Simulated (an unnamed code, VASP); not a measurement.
## Two plane-wave programs on Os

```
Os
1.0
     2.89078    0.00000    0.00000
    -1.44539    2.50349    0.00000
     0.00000    0.00000    9.26779
Os
4
Direct
  0.00000 0.00000 0.00000
  0.00000 0.00000 0.50000
  0.33333 0.66667 0.25000
  0.66667 0.33333 0.75000
```

Alike in both runs: task single point; functional BLYP; k mesh 15 × 15 × 4; occupations fermi-dirac, width 0.1 eV; no spin polarisation.

```csv
,VASP,unnamed code
version,VASP 6.6.1,unnamed code
potentials or method,"VASP PAW PBE potentials, release 64 (Os)","plane waves (420 eV) with PAW, scalar-relativistic"
plane-wave cutoff (eV),520,420
valence electrons in the cell,32,64
```

```tsv
	VASP	unnamed code	unnamed code less VASP
pressure (GPa)	-27.8	-29.1	-1.35
traceless stress, the component that is largest in VASP (GPa)	-0.15	-0.21	-0.057
```

VASP's potentials were made for PBE, not for BLYP. With one functional, cell and mesh, what is left measures potentials, basis and numerics. VASP's potentials hold 32 valence electrons a cell and the unnamed code's 64, so a difference there can come from the potentials and not from the codes.

Spin-orbit coupling is off throughout.

Run times:

- unnamed code: 4.7 s of wall time on 2 threads of an Arm Neoverse V2.

Each time is that of a single run on a host shared with other jobs, which can slow it. A run may also have computed things that aren't shown. The unnamed code was a development build. These times show the scale of the cost.
